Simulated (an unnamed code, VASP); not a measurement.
**TiGeSb in VASP and in the unnamed code**

```xyz
6
Lattice="3.6743 0.0000 0.0000 0.0000 3.6743 0.0000 0.0000 0.0000 8.1458" Properties=species:S:1:pos:R:3 pbc="T T T"
Ti    1.8372    0.0000    2.0170
Ti    0.0000    1.8372    6.1288
Ge    0.0000    0.0000    0.0000
Ge    1.8372    1.8372    0.0000
Sb    1.8372    0.0000    5.0194
Sb    0.0000    1.8372    3.1264
```

Alike in both runs: task relaxation of cell and atoms; functional PBEsol; k mesh 10 × 10 × 6; occupations fermi-dirac, width 0.15 eV; no spin polarisation.

|  | VASP | unnamed code |
| --- | --- | --- |
| version | VASP 6.6.1 | unnamed code |
| potentials or method | VASP PAW PBE potentials, release 64 (Ti_sv, Ge_d, Sb) | scalar-relativistic, plane waves, PAW |
| plane-wave cutoff (eV) | 600 | 420 |
| valence electrons in the cell | 62 | 82 |

```tsv
	VASP	unnamed code	unnamed code less VASP
gap on the k mesh at the Fermi level, each at its own relaxed structure (eV)	none	none	-
relaxed volume (Å³/atom)	18.37	18.36	-0.016
relaxed length of the cell vector where the two differ most in proportion (Å)	8.151	8.149	-0.0025
```

VASP's potentials were made for PBE, not for PBEsol. A gap of «none» marks a metal or a gap that the smearing closes. VASP's potentials hold 62 valence electrons a cell and the unnamed code's 82, so a difference there can come from the potentials and not from the codes.

Spin-orbit coupling is off throughout.

Time and hardware:

|  | VASP | unnamed code |
| --- | --- | --- |
| wall time | not given | 29 s |
| run on | 1 core | 8 threads |
| processor | Intel Xeon Platinum 8259CL (Skylake/Cascade Lake) | Intel Xeon Platinum 8259CL (Skylake/Cascade Lake) |
| launch command | `mpirun -np 1 vasp_std > vasp.out` | `dft run input.yaml --threads 8 --pin off --max-ram 20480MiB --backend cpu --events-out ev --progress --plain --runs-dir out` |

Each time is that of a single run on a shared host, so it is rough. The unnamed code's time covers its whole relaxation, of 5 steps. The unnamed code was a development build.
